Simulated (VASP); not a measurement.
# Sb5S2 (P2/m) in VASP: single point with PBE

Aim: the single point of Sb5S2 with PBE.

Program: VASP 6.6.1. These are calculated values, not measurements. Logs are shortened: lines on timing, memory, paths and dates and some standing lists are left out, and cuts for length are marked.

## (1) The cell of the first run

The structure is monoclinic, space group P2/m (No. 10). The conventional cell has a = 4.689 Å, b = 6.046 Å, c = 7.197 Å, α = 90.00°, β = 93.04°, γ = 90.00°. Within 3.9 Å of Sb (site symmetry 1) lie 5 Sb at 2.94 to 3.21 Å and 3 S at 3.36 to 3.89 Å. Within 4.2 Å of Sb (site symmetry 2/m) lie 4 S at 3.20 Å and 4 Sb at 3.21 Å. Within 2.9 Å of S (site symmetry m) lie 2 S at 2.09 to 2.81 Å.

The cell was generated, and may not be a known phase.

## (2) Single point, PBE

Contents of INCAR:

```
SYSTEM = Sb5S2
PREC = Accurate
ENCUT = 500
EDIFF = 1E-6
ISMEAR = 0
SIGMA = 0.2
LREAL = .False.
LASPH = .True.
NELM = 120
ALGO = Normal
ISIF = 2
LWAVE = .False.
LCHARG = .False.
GGA = PE
NBANDS = 28
GGA_COMPAT = .False.
```

Contents of KPOINTS:

```
regular mesh
0
Gamma
  3 3 3
  0 0 0
```

Contents of POSCAR:

```
Sb5S2
1.0
    4.6849456653      0.0000000000      0.1970416724
    0.0000000000      6.0459579374      0.0000000000
   -0.6830599737      0.0000000000      7.1649285114
Sb S
5 2
Direct
    0.7319884180      0.2535355833      0.3699506842
    0.2680115820      0.2535355833      0.6300493158
    0.2680115820      0.7464644167      0.6300493158
    0.7319884180      0.7464644167      0.3699506842
    0.5000000000      0.0000000000      0.0000000000
    0.7060663335      0.5000000000      0.9511073614
    0.2939336665      0.5000000000      0.0488926386
```

Potentials or basis: VASP PAW PBE potentials, release 64 (Sb, S).

Command:

```console
$ cat potpaw_PBE.64/Sb/POTCAR potpaw_PBE.64/S/POTCAR > POTCAR
$ mpirun -np 1 vasp_std > vasp.out
```

OUTCAR:

```text
SYSTEM = Sb5S2
   PREC = Accurate
   ENCUT = 500
   EDIFF = 1E-6
   ISMEAR = 0
   LREAL = .False.
   LASPH = .True.
   NELM = 120
   ISIF = 2
   GGA = PE

 ion  position               nearest neighbor table
   1  0.732  0.254  0.370-   2 2.94   4 2.98   2 3.05   4 3.07   5 3.21
   2  0.268  0.254  0.630-   1 2.94   3 2.98   1 3.05   3 3.07   5 3.21
   3  0.268  0.746  0.630-   4 2.94   2 2.98   4 3.05   2 3.07   5 3.21
   4  0.732  0.746  0.370-   3 2.94   1 2.98   3 3.05   1 3.07   5 3.21
   5  0.500  0.000  0.000-   6 3.20   7 3.20   6 3.20   7 3.20   1 3.21   2 3.21   3 3.21   4 3.21

   6  0.706  0.500  0.951-   7 2.09   5 3.20   5 3.20
   7  0.294  0.500  0.049-   6 2.09   5 3.20   5 3.20

  LATTYP: Found a simple monoclinic cell.
 ALAT       =     4.6890874707
 B/A-ratio  =     1.2893677022
 C/A-ratio  =     1.5349285481
 COS(beta)  =    -0.0529880356

  Lattice vectors:

 A1 = (   4.6849456653,   0.0000000000,   0.1970416724)
 A2 = (   0.0000000000,   6.0459579374,   0.0000000000)
 A3 = (  -0.6830599737,   0.0000000000,   7.1649285114)

Analysis of symmetry for initial positions (statically):
=====================================================================
 Subroutine PRICEL returns:
 Original cell was already a primitive cell.

 Routine SETGRP: Setting up the symmetry group for a
 simple monoclinic supercell.

 Subroutine GETGRP returns: Found  4 space group operations
 (whereof  4 operations were pure point group operations)
 out of a pool of  4 trial point group operations.

The static configuration has the point symmetry C_2h.

Analysis of symmetry for dynamics (positions and initial velocities):
=====================================================================
 Subroutine PRICEL returns:
 Original cell was already a primitive cell.

 Routine SETGRP: Setting up the symmetry group for a
 simple monoclinic supercell.

 Subroutine GETGRP returns: Found  4 space group operations
 (whereof  4 operations were pure point group operations)
 out of a pool of  4 trial point group operations.

The dynamic configuration has the point symmetry C_2h.

 Subroutine INISYM returns: Found  4 space group operations
 (whereof  4 operations are pure point group operations),
 and found     1 'primitive' translations

----------------------------------------------------------------------------------------

                                     Primitive cell

  volume of cell :     203.7602

  direct lattice vectors                    reciprocal lattice vectors
     4.684945665  0.000000000  0.197041672     0.212597219  0.000000000  0.020267704
     0.000000000  6.045957937  0.000000000     0.000000000  0.165399761  0.000000000
    -0.683059974  0.000000000  7.164928511    -0.005846606  0.000000000  0.139011355

  length of vectors
     4.689087471  6.045957937  7.197414223     0.213561132  0.165399761  0.139134250

  position of ions in fractional coordinates (direct lattice)
     0.731988418  0.253535583  0.369950684
     0.268011582  0.253535583  0.630049316
     0.268011582  0.746464417  0.630049316
     0.731988418  0.746464417  0.369950684
     0.500000000  0.000000000  0.000000000
     0.706066333  0.500000000  0.951107361
     0.293933667  0.500000000  0.048892639

  ion indices of the primitive-cell ions
   primitive index   ion index
                 1           1
                 2           2
                 3           3
                 4           4
                 5           5
                 6           6
                 7           7

----------------------------------------------------------------------------------------

 KPOINTS: regular mesh

Automatic generation of k-mesh.
 Grid dimensions read from file:
 generate k-points for:    3    3    3

 Generating k-lattice:

  Cartesian coordinates                     Fractional coordinates (reciprocal lattice)
     0.070865740  0.000000000  0.006755901     0.333333333  0.000000000  0.000000000
     0.000000000  0.055133254  0.000000000     0.000000000  0.333333333  0.000000000
    -0.001948869  0.000000000  0.046337118     0.000000000  0.000000000  0.333333333

  Length of vectors
     0.071187044  0.055133254  0.046378083

  Shift w.r.t. Gamma in fractional coordinates (k-lattice)
     0.000000000  0.000000000  0.000000000

 Subroutine IBZKPT returns following result:
 ===========================================

 Found     10 irreducible k-points:

 Following reciprocal coordinates:
            Coordinates               Weight
  0.000000  0.000000  0.000000      1.000000
  0.333333  0.000000  0.000000      2.000000
  0.000000  0.333333  0.000000      2.000000
  0.333333  0.333333  0.000000      4.000000
 -0.000000  0.000000  0.333333      2.000000
  0.333333  0.000000  0.333333      2.000000
 -0.333333  0.000000  0.333333      2.000000
 -0.000000  0.333333  0.333333      4.000000
  0.333333  0.333333  0.333333      4.000000
 -0.333333  0.333333  0.333333      4.000000
   k-points           NKPTS =     10   k-points in BZ     NKDIM =     10   number of bands    NBANDS=     28
   number of dos      NEDOS =    301   number of ions     NIONS =      7
   total plane-waves  NPLWV =  93312
   dimension x,y,z NGX =    36 NGY =   48 NGZ =   54
   dimension x,y,z NGXF=    72 NGYF=   96 NGZF=  108
   ions per type =               5   2
   NGX,Y,Z   is equivalent  to a cutoff of  12.76, 13.20, 12.47 a.u.
   NGXF,Y,Z  is equivalent  to a cutoff of  25.53, 26.40, 24.95 a.u.
 SYSTEM =  Sb5S2
   PREC   = accura    normal or accurate (medium, high low for compatibility)
   ISTART =      0    job   : 0-new  1-cont  2-samecut
   ICHARG =      2    charge: 1-file 2-atom 10-const
   ISPIN  =      1    spin polarized calculation?
   LNONCOLLINEAR =      F non collinear calculations
   LSORBIT =      F    spin-orbit coupling
   LASPH  =      T    aspherical Exc in radial PAW
   ENCUT  =  500.0 eV  36.75 Ry    6.06 a.u.   8.55 11.02 13.12*2*pi/ulx,y,z
   NELM   =    120;   NELMIN=  2; NELMDL= -5     # of ELM steps
   EDIFF  = 0.1E-05   stopping-criterion for ELM
   LREAL  =      F    real-space projection
[... 7 lines left out ...]
   TEBEG  =    0.0;   TEEND  =   0.0 temperature during run
   PSTRESS=    0.0 pullay stress
   NELECT =      37.0000    total number of electrons
   NUPDOWN=      -1.0000    fix difference up-down
   EMIN   =  10.00;   EMAX   =-10.00  energy-range for DOS
   EFERMI =   0.00;   METHOD = LEGACY
   ISMEAR =     0;   SIGMA  =   0.20  broadening in eV -4-tet -1-fermi 0-gaus
   EFERMI_NEDOS =   21; number of points for ismear=-14 and -15
   IALGO  =     38    algorithm
   IMIX   =      4    mixing-type and parameters
     AMIX     =   0.40;   BMIX     =  1.00
     AMIX_MAG =   1.60;   BMIX_MAG =  1.00
  volume/ion in A,a.u.               =      29.11       196.43
  Fermi-wavevector in a.u.,A,eV,Ry     =   0.927048  1.751867 11.693094  0.859418
  Thomas-Fermi vector in A             =   2.053076
   LORBIT       =      0    0 simple, 1 ext, 2 COOP (PROOUT), +10 PAW based schemes
   GGA     = PE    functional components
   LHFCALC =     F    Hartree Fock is set to
   AEXX    =    0.0000 exact exchange contribution
   IVDW    =     0    specifies the selected vdW correction
   LEPSILON=     F    determine dielectric tensor
   LRPA    =     F    only Hartree local field effects (RPA)
 non-spin polarized calculation
 Gauss-broadening in eV      SIGMA  =   0.20
  energy-cutoff  :      500.00
  volume of cell :      203.76
 maximum number of plane-waves:      5198
 NGX is ok and might be reduce to    36

 number of electron      37.0000001 magnetization

 Free energy of the ion-electron system (eV)
  ---------------------------------------------------
  ext. energy  EPLUGINS =         0.00000000
  ---------------------------------------------------
  free energy    TOTEN  =       -27.03497171 eV

  energy without entropy =      -26.98210767  energy(sigma->0) =      -27.00853969

 E-fermi :   5.6999     XC(G=0):  -9.2381

 val. band max:        5.6828349591   @ k =  -0.3333   0.0000   0.3333
 cond. band min:       5.7559158723   @ k =  -0.0000   0.0000   0.3333
 fundamental gap:      0.0730809132
 Fermi energy:         5.6998732964

 k-point     1 :       0.0000    0.0000    0.0000
  band No.  band energies     occupation
      1      -9.2620      2.00000
      2      -5.9116      2.00000
      3      -4.2627      2.00000
      4      -3.3446      2.00000
      5      -3.2159      2.00000
      6      -3.1712      2.00000
[... 20 lines left out ...]
     27      10.2349      0.00000
     28      10.6399      0.00000

 k-point     2 :       0.3333    0.0000    0.0000
  band No.  band energies     occupation
      1      -8.9808      2.00000
      2      -5.4231      2.00000
      3      -5.2436      2.00000
      4      -4.0628      2.00000
      5      -2.8630      2.00000
      6      -2.5936      2.00000
[... 20 lines left out ...]
     27      10.3147      0.00000
     28      11.1644      0.00000

 k-point     3 :       0.0000    0.3333    0.0000
  band No.  band energies     occupation
      1      -9.2226      2.00000
      2      -5.5851      2.00000
      3      -4.4952      2.00000
      4      -4.2380      2.00000
      5      -3.0668      2.00000
      6      -2.9047      2.00000
[... 20 lines left out ...]
     27       9.5889      0.00000
     28       9.9987      0.00000

 k-point     4 :       0.3333    0.3333    0.0000
  band No.  band energies     occupation
      1      -8.9421      2.00000
      2      -5.3063      2.00000
      3      -5.0451      2.00000
      4      -4.0412      2.00000
      5      -3.5437      2.00000
      6      -2.7902      2.00000
[... 144 lines left out ...]
     27       9.5503      0.00000
     28       9.8028      0.00000

 k-point     9 :       0.3333    0.3333    0.3333
  band No.  band energies     occupation
      1      -8.9331      2.00000
      2      -5.2825      2.00000
      3      -4.9717      2.00000
      4      -4.2676      2.00000
      5      -3.6806      2.00000
      6      -2.8614      2.00000
[... 20 lines left out ...]
     27       9.3116      0.00000
     28       9.6139      0.00000

 k-point    10 :      -0.3333    0.3333    0.3333
  band No.  band energies     occupation
      1      -8.9348      2.00000
      2      -5.2972      2.00000
      3      -5.0216      2.00000
      4      -4.1088      2.00000
      5      -3.5548      2.00000
      6      -2.9504      2.00000
[... 20 lines left out ...]
     27       9.2441      0.00000
     28      10.3516      0.00000

------------------------ aborting loop because EDIFF is reached ----------------------------------------

  FORCE on cell =-STRESS in cart. coord.  units (eV):
  Direction    XX          YY          ZZ          XY          YZ          ZX
  --------------------------------------------------------------------------------------
  -------------------------------------------------------------------------------------
  Total       -0.1905038     -0.1031002      0.5617396      0.0000000      0.0000000      0.0628950
  in kB       -1.4979413     -0.8106825      4.4169879      0.0000000      0.0000000      0.4945468
  external PRESSURE =       0.7027880 kB  Pullay stress =       0.0000000 kB

 VOLUME and BASIS-vectors are now :
 -----------------------------------------------------------------------------
  energy-cutoff  :      500.00
  volume of cell :      203.76
      direct lattice vectors                 reciprocal lattice vectors
     4.684945665  0.000000000  0.197041672     0.212597219  0.000000000  0.020267704
     0.000000000  6.045957937  0.000000000     0.000000000  0.165399761  0.000000000
    -0.683059974  0.000000000  7.164928511    -0.005846606  0.000000000  0.139011355

 POSITION                                       TOTAL-FORCE (eV/Angst)
 -----------------------------------------------------------------------------------
      3.17663      1.53287      2.79490         0.012121      0.019820     -0.008900
      0.82526      1.53287      4.56707        -0.012121      0.019820      0.008900
      0.82526      4.51309      4.56707        -0.012121     -0.019820      0.008900
      3.17663      4.51309      2.79490         0.012121     -0.019820     -0.008900
      2.34247      0.00000      0.09852         0.000000      0.000000      0.000000
      2.65822      3.02298      6.95374        -0.128579      0.000000      0.039269
      1.34367      3.02298      0.40823         0.128579      0.000000     -0.039269
 -----------------------------------------------------------------------------------
    total drift:                               -0.000000     -0.000000      0.000000

  FREE ENERGIE OF THE ION-ELECTRON SYSTEM (eV)
  ---------------------------------------------------
  free  energy   TOTEN  =       -27.0349717081 eV

  energy  without entropy=      -26.9821076670  energy(sigma->0) =      -27.00853969
```

Wall time 53 s (1 thread of Intel Xeon 8481C, shared host); peak memory 0.3 GiB.

What came out:

| Quantity | Value |
| --- | --- |
| Free energy | -27.0350 eV |
| Pressure | 0.1 GPa |
| Largest force | 0.134 eV/Å |
| Band gap on the k mesh | zero (an odd number of electrons rules out a gap without spin polarisation) |

Forces in eV/Å, atoms in the order of the input:
```
Sb   0.012  0.020 -0.009
Sb  -0.012  0.020  0.009
Sb  -0.012 -0.020  0.009
Sb   0.012 -0.020 -0.009
Sb   0.000  0.000  0.000
S   -0.129  0.000  0.039
S    0.129  0.000 -0.039
```

Caveat: the k points lie up to 0.45 Å⁻¹ apart, too coarse for converged energies and pressures of a metal; spin-orbit coupling is left out, which moves the levels of the heavy elements; an odd number of electrons without spin polarisation forces a metal; a magnetic or distorted state may lie lower.

The gap in the log of VASP goes by the Fermi energy; the results here count the filled bands.